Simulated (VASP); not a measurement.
Input of a VASP 6.6.1 run:

Contents of POSCAR:

```
AlGaAs2
1.0
    4.0155116271      0.0000000000      0.0000000000
    0.0000000000      4.0155116271      0.0000000000
    0.0000000000      0.0000000000      5.6623033930
Al As Ga
1 2 1
Direct
    0.0000000000      0.0000000000      0.0000000000
    0.0000000000      0.5000000000      0.2492713591
    0.5000000000      0.0000000000      0.7507286409
    0.5000000000      0.5000000000      0.5000000000
```

The input INCAR.step1:

```
SYSTEM = AlGaAs2
  ALGO = Normal
  EDIFF = 1E-5
  ENCUT = 550
  GGA = PE
  GGA_COMPAT = .FALSE.
  ISMEAR = 0
  LASPH = .TRUE.
  LCHARG = .FALSE.
  LREAL = .FALSE.
  LWAVE = .TRUE.
  NBANDS = 21
  NELM = 120
  PREC = Accurate
  SIGMA = 0.01
```

Contents of INCAR.step2:

```
SYSTEM = AlGaAs2
  ALGO = Normal
  EDIFF = 1E-6
  ENCUT = 550
  GGA_COMPAT = .FALSE.
  ISIF = 2
  ISMEAR = 0
  ISTART = 1
  LASPH = .TRUE.
  LCHARG = .FALSE.
  LMIXTAU = .TRUE.
  LREAL = .FALSE.
  LWAVE = .FALSE.
  METAGGA = R2SCAN
  NBANDS = 21
  NELM = 120
  PREC = Accurate
  SIGMA = 0.01
```

The input KPOINTS:

```
k-points
0
G
  4 4 4
  0 0 0
```

Potentials or basis: VASP PAW PBE potentials, release 64 (Al, As, Ga_d).

The run is started by

```console
$ cat potpaw_PBE.64/Al/POTCAR potpaw_PBE.64/As/POTCAR potpaw_PBE.64/Ga_d/POTCAR > POTCAR
$ cp INCAR.step1 INCAR
$ mpirun -np 1 vasp_std > vasp.out
$ cp INCAR.step2 INCAR
$ mpirun -np 1 vasp_std > vasp.out
```

(1) What does it give for the pressure?

(2) What does it give for the band gap on the k mesh?

Results:

(1) 0.1 GPa.

(2) 1.45 eV (least direct gap 1.53 eV).

Caveat: the PAW data sets were made with another functional, which shifts forces and pressure a little.

The r2SCAN single point behind this (4 atoms in its input) took 1.8 min (wall time) on one MPI rank of Intel Xeon 8481C. The host was shared with other jobs, which can slow a run.
